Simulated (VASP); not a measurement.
# WSe2 (g.a) in VASP: single point with PBEsol+D4

Aim: the single point of WSe2 (g.a) with PBEsol+D4.

All numbers are computed with VASP 6.6.1; they aren't measurements. Logs are shortened: lines on timing, memory, paths and dates and some standing lists are left out, and cuts for length are marked.

**1. The cell of the first run**

The cell holds a slab with vacuum, 3 atoms: a = 3.294 Å, b = 3.294 Å, c = 24.420 Å, α = 90.00°, β = 90.00°, γ = 120.00°.

**2. Single point, PBEsol+D4**

Contents of INCAR:

```
PREC     = Accurate       # precision mode
ENCUT    = 400            # plane-wave cutoff, eV
EDIFF    = 1E-6           # SCF threshold, eV
ISMEAR   = 0              # smearing method
SIGMA    = 0.04           # smearing width, eV
LREAL    = False          # projectors in reciprocal space
LASPH    = True           # aspherical terms in the spheres
NELM     = 120            # most SCF steps
ALGO     = Normal         # electronic algorithm
ISIF     = 2              # what is computed and relaxed
LWAVE    = False          # write WAVECAR
LCHARG   = False          # write CHGCAR
LDIPOL   = True         
IDIPOL   = 3            
DIPOL    = 0.5 0.5 0.385
GGA      = PS             # functional
IVDW     = 13             # dispersion correction
NBANDS   = 20             # bands
GGA_COMPAT= False        
NELMDL   = -8
```

Contents of KPOINTS:

```
Automatic mesh
0
Gamma
  12 12 1
```

Contents of POSCAR:

```
WSe2
1.0
    3.2937308769      0.0000000000      0.0000000000
   -1.6468654384      2.8524546126      0.0000000000
    0.0000000000      0.0000000000     24.4200000000
Se W
2 1
Direct
    0.6666666667      0.3333333333      0.3170619178
    0.6666666667      0.3333333333      0.4530526768
    0.3333333333      0.6666666667      0.3851656202
```

Potentials or basis: VASP PAW PBE potentials, release 64 (Se, W_sv).

Run with:

```bash
$ cat potpaw_PBE.64/Se/POTCAR potpaw_PBE.64/W_sv/POTCAR > POTCAR
$ mpirun -np 1 vasp_std > vasp.out
```

OUTCAR:

```text
PREC = Accurate
   ENCUT = 400
   EDIFF = 1E-6
   ISMEAR = 0
   LREAL = False
   LASPH = True
   NELM = 120
   ISIF = 2
   GGA = PS
   IVDW = 13
   NELMDL = -8

 ion  position               nearest neighbor table
   1  0.667  0.333  0.317-   3 2.53   3 2.53   3 2.53
   2  0.667  0.333  0.453-   3 2.52   3 2.52   3 2.52
   3  0.333  0.667  0.385-   2 2.52   2 2.52   2 2.52   1 2.53   1 2.53   1 2.53

  LATTYP: Found a hexagonal cell.
 ALAT       =     3.2937308769
 C/A-ratio  =     7.4140847910

  Lattice vectors:

 A1 = (   3.2937308769,   0.0000000000,   0.0000000000)
 A2 = (  -1.6468654384,   2.8524546126,   0.0000000000)
 A3 = (   0.0000000000,   0.0000000000,  24.4200000000)

Analysis of symmetry for initial positions (statically):
=====================================================================
 Subroutine PRICEL returns:
 Original cell was already a primitive cell.

 Routine SETGRP: Setting up the symmetry group for a
 hexagonal supercell.

 Subroutine GETGRP returns: Found  6 space group operations
 (whereof  6 operations were pure point group operations)
 out of a pool of 24 trial point group operations.

The static configuration has the point symmetry C_3v.

Analysis of symmetry for dynamics (positions and initial velocities):
=====================================================================
 Subroutine PRICEL returns:
 Original cell was already a primitive cell.

 Routine SETGRP: Setting up the symmetry group for a
 hexagonal supercell.

 Subroutine GETGRP returns: Found  6 space group operations
 (whereof  6 operations were pure point group operations)
 out of a pool of 24 trial point group operations.

The dynamic configuration has the point symmetry C_3v.

 Subroutine INISYM returns: Found  6 space group operations
 (whereof  6 operations are pure point group operations),
 and found     1 'primitive' translations

----------------------------------------------------------------------------------------

                                     Primitive cell

  volume of cell :     229.4312

  direct lattice vectors                    reciprocal lattice vectors
     3.293730877  0.000000000  0.000000000     0.303607076  0.175287627  0.000000000
    -1.646865438  2.852454613  0.000000000     0.000000000  0.350575254  0.000000000
     0.000000000  0.000000000 24.420000000     0.000000000  0.000000000  0.040950041

  length of vectors
     3.293730877  3.293730877 24.420000000     0.350575254  0.350575254  0.040950041

  position of ions in fractional coordinates (direct lattice)
     0.666666667  0.333333333  0.317061918
     0.666666667  0.333333333  0.453052677
     0.333333333  0.666666667  0.385165620

  ion indices of the primitive-cell ions
   primitive index   ion index
                 1           1
                 2           2
                 3           3

----------------------------------------------------------------------------------------

 KPOINTS: Automatic mesh

Automatic generation of k-mesh.
 Grid dimensions read from file:
 generate k-points for:   12   12    1

 Generating k-lattice:

  Cartesian coordinates                     Fractional coordinates (reciprocal lattice)
     0.025300590  0.014607302  0.000000000     0.083333333 -0.000000000  0.000000000
     0.000000000  0.029214604  0.000000000     0.000000000  0.083333333  0.000000000
     0.000000000  0.000000000  0.040950041     0.000000000  0.000000000  1.000000000

  Length of vectors
     0.029214604  0.029214604  0.040950041

  Shift w.r.t. Gamma in fractional coordinates (k-lattice)
     0.000000000  0.000000000  0.000000000

 Subroutine IBZKPT returns following result:
 ===========================================

 Found     19 irreducible k-points:

 Following reciprocal coordinates:
            Coordinates               Weight
  0.000000  0.000000  0.000000      1.000000
  0.083333 -0.000000  0.000000      6.000000
  0.166667  0.000000  0.000000      6.000000
  0.250000 -0.000000  0.000000      6.000000
  0.333333  0.000000  0.000000      6.000000
  0.416667  0.000000  0.000000      6.000000
[... 11 lines left out ...]
  0.333333  0.250000  0.000000     12.000000
  0.333333  0.333333  0.000000      2.000000
   k-points           NKPTS =     19   k-points in BZ     NKDIM =     19   number of bands    NBANDS=     20
   number of dos      NEDOS =    301   number of ions     NIONS =      3
   total plane-waves  NPLWV =  92160
   dimension x,y,z NGX =    24 NGY =   24 NGZ =  160
   dimension x,y,z NGXF=    48 NGYF=   48 NGZF=  320
   ions per type =               2   1
   NGX,Y,Z   is equivalent  to a cutoff of  12.11, 12.11, 10.89 a.u.
   NGXF,Y,Z  is equivalent  to a cutoff of  24.23, 24.23, 21.78 a.u.
 SYSTEM =  unknown system
   PREC   = accura    normal or accurate (medium, high low for compatibility)
   ISTART =      0    job   : 0-new  1-cont  2-samecut
   ICHARG =      2    charge: 1-file 2-atom 10-const
   ISPIN  =      1    spin polarized calculation?
   LNONCOLLINEAR =      F non collinear calculations
   LSORBIT =      F    spin-orbit coupling
   LASPH  =      T    aspherical Exc in radial PAW
   ENCUT  =  400.0 eV  29.40 Ry    5.42 a.u.   5.37  5.37 39.82*2*pi/ulx,y,z
   NELM   =    120;   NELMIN=  2; NELMDL= -8     # of ELM steps
   EDIFF  = 0.1E-05   stopping-criterion for ELM
   LREAL  =      F    real-space projection
   EDIFFG = 0.1E-04   stopping-criterion for IOM
   NSW    =      0    number of steps for IOM
   IBRION =     -1    ionic relax: 0-MD 1-quasi-New 2-CG
   NFREE  =      0    steps in history (QN), initial steepest desc. (CG)
   ISIF   =      2    stress and relaxation
   ISYM   =      2    0-nonsym 1-usesym 2-fastsym
   POTIM  = 0.5000    time-step for ionic-motion
   TEBEG  =    0.0;   TEEND  =   0.0 temperature during run
   PSTRESS=    0.0 pullay stress
   NELECT =      26.0000    total number of electrons
   NUPDOWN=      -1.0000    fix difference up-down
   EMIN   =  10.00;   EMAX   =-10.00  energy-range for DOS
   EFERMI =   0.00;   METHOD = LEGACY
   ISMEAR =     0;   SIGMA  =   0.04  broadening in eV -4-tet -1-fermi 0-gaus
   EFERMI_NEDOS =   21; number of points for ismear=-14 and -15
   IALGO  =     38    algorithm
   IMIX   =      4    mixing-type and parameters
     AMIX     =   0.40;   BMIX     =  1.00
     AMIX_MAG =   1.60;   BMIX_MAG =  1.00
  volume/ion in A,a.u.               =      76.48       516.09
  Fermi-wavevector in a.u.,A,eV,Ry     =   0.792225  1.497088  8.539291  0.627620
  Thomas-Fermi vector in A             =   1.897921
   LORBIT       =      0    0 simple, 1 ext, 2 COOP (PROOUT), +10 PAW based schemes
   GGA     = PS    functional components
   LHFCALC =     F    Hartree Fock is set to
   AEXX    =    0.0000 exact exchange contribution
   IVDW    =    13    specifies the selected vdW correction
   LEPSILON=     F    determine dielectric tensor
   LRPA    =     F    only Hartree local field effects (RPA)
 non-spin polarized calculation
 Gauss-broadening in eV      SIGMA  =   0.04
  energy-cutoff  :      400.00
  volume of cell :      229.43
 maximum number of plane-waves:      4213
 NGX is ok and might be reduce to    24
   NGX = 11   NGY = 11   NGZ = 79

 dipolmoment           0.000000      0.000000     -0.000000 electrons x Angstroem

 number of electron      25.9999996 magnetization

 dipolmoment           0.000000      0.000000      0.000256 electrons x Angstroem

 Free energy of the ion-electron system (eV)
  ---------------------------------------------------
  ext. energy  EPLUGINS =         0.00000000
  ---------------------------------------------------
  free energy    TOTEN  =       -23.22993886 eV

  energy without entropy =      -23.22993886  energy(sigma->0) =      -23.22993886

 E-fermi :  -2.0626     XC(G=0):  -3.2966

 val. band max:       -2.2635258089   @ k =   0.3333   0.3333   0.0000
 cond. band min:      -0.6772494398   @ k =   0.3333   0.3333   0.0000
 fundamental gap:      1.5862763691
 Fermi energy:        -2.0626247348

 k-point     1 :       0.0000    0.0000    0.0000
  band No.  band energies     occupation
      1     -76.2242      2.00000
      2     -40.4735      2.00000
      3     -40.3480      2.00000
      4     -40.3480      2.00000
      5     -17.1036      2.00000
      6     -15.7802      2.00000
[... 12 lines left out ...]
     19       2.6254      0.00000
     20       2.9247      0.00000

 k-point     2 :       0.0833   -0.0000    0.0000
  band No.  band energies     occupation
      1     -76.2235      2.00000
      2     -40.4705      2.00000
      3     -40.3638      2.00000
      4     -40.3517      2.00000
      5     -16.9981      2.00000
      6     -15.7287      2.00000
[... 12 lines left out ...]
     19       2.7631      0.00000
     20       3.1467      0.00000

 k-point     3 :       0.1667    0.0000    0.0000
  band No.  band energies     occupation
      1     -76.2216      2.00000
      2     -40.4622      2.00000
      3     -40.4069      2.00000
      4     -40.3618      2.00000
      5     -16.6957      2.00000
      6     -15.5815      2.00000
[... 12 lines left out ...]
     19       3.1519      0.00000
     20       3.5937      0.00000

 k-point     4 :       0.2500   -0.0000    0.0000
  band No.  band energies     occupation
      1     -76.2191      2.00000
      2     -40.4652      2.00000
      3     -40.4508      2.00000
      4     -40.3755      2.00000
      5     -16.2409      2.00000
      6     -15.3626      2.00000
[... 314 lines left out ...]
 k-point    18 :       0.3333    0.2500    0.0000
  band No.  band energies     occupation
      1     -76.2130      2.00000
      2     -40.5402      2.00000
      3     -40.4699      2.00000
      4     -40.4238      2.00000
      5     -14.8777      2.00000
      6     -14.7111      2.00000
[... 12 lines left out ...]
     19       4.8672      0.00000
     20       6.2102      0.00000

 k-point    19 :       0.3333    0.3333    0.0000
  band No.  band energies     occupation
      1     -76.2127      2.00000
      2     -40.5225      2.00000
      3     -40.4973      2.00000
      4     -40.4223      2.00000
      5     -14.7883      2.00000
      6     -14.6643      2.00000
[... 12 lines left out ...]
     19       4.2024      0.00000
     20       6.4608      0.00000

------------------------ aborting loop because EDIFF is reached ----------------------------------------

 vacuum level on the upper side and lower side of the slab       (xc-potential included)        -0.005        -0.010

  DFT-D4 for vdW energy calculation

  Edisp (eV):   -0.56894

  FORCE on cell =-STRESS in cart. coord.  units (eV):
  Direction    XX          YY          ZZ          XY          YZ          ZX
  --------------------------------------------------------------------------------------
  -------------------------------------------------------------------------------------
  Total      -1.01989    -1.01989     0.22692    -0.00000     0.00000     0.00000
  in kB      -7.12217    -7.12217     1.58461    -0.00000     0.00000     0.00000
  external pressure =       -4.22 kB  Pullay stress =        0.00 kB

 VOLUME and BASIS-vectors are now :
 -----------------------------------------------------------------------------
  energy-cutoff  :      400.00
  volume of cell :      229.43
      direct lattice vectors                 reciprocal lattice vectors
     3.293730877  0.000000000  0.000000000     0.303607076  0.175287627  0.000000000
    -1.646865438  2.852454613  0.000000000     0.000000000  0.350575254  0.000000000
     0.000000000  0.000000000 24.420000000     0.000000000  0.000000000  0.040950041

 POSITION                                       TOTAL-FORCE (eV/Angst)
 -----------------------------------------------------------------------------------
      1.64687      0.95082      7.74265         0.000000     -0.000000     -0.035478
      1.64687      0.95082     11.06355        -0.000000      0.000000      0.114561
     -0.00000      1.90164      9.40574        -0.000000      0.000000     -0.079083
 -----------------------------------------------------------------------------------
    total drift:                                0.000000     -0.000000     -0.000260

  FREE ENERGIE OF THE ION-ELECTRON SYSTEM (eV)
  ---------------------------------------------------
  free  energy   TOTEN  =       -23.7988821510 eV

  energy  without entropy=      -23.7988821510  energy(sigma->0) =      -23.79888215

 vacuum level on the upper side and lower side of the slab         2.864         2.860
```

Run time: 55 s. Hardware: 1 thread of Intel Xeon Platinum 8488C (Sapphire Rapids), shared host; peak memory 0.3 GiB.

What came out:

* Free energy: -23.7989 eV
* Largest force: 0.115 eV/Å
* Band gap on the k mesh: 1.59 eV, direct
* Dispersion energy per atom: -0.190 eV

Forces in eV/Å, atoms in the order of the input:
```
Se   0.000  0.000 -0.035
Se   0.000  0.000  0.115
W    0.000  0.000 -0.079
```

Levels at points of the mesh, in eV from the valence-band top:
```
           k point  band 10  band 11  band 12  band 13  band 14  band 15  band 16  band 17
(0.00, 0.00, 0.00)    -2.14    -1.25    -1.25    -0.31     3.01     3.01     3.23     3.23
(0.50, 0.00, 0.00)    -3.03    -2.10    -0.99    -0.92     2.44     2.81     3.76     4.40
```

Caveat: the PAW data sets were made with another functional, which shifts forces and pressure a little; spin-orbit coupling is left out, which moves the levels of the heavy elements.
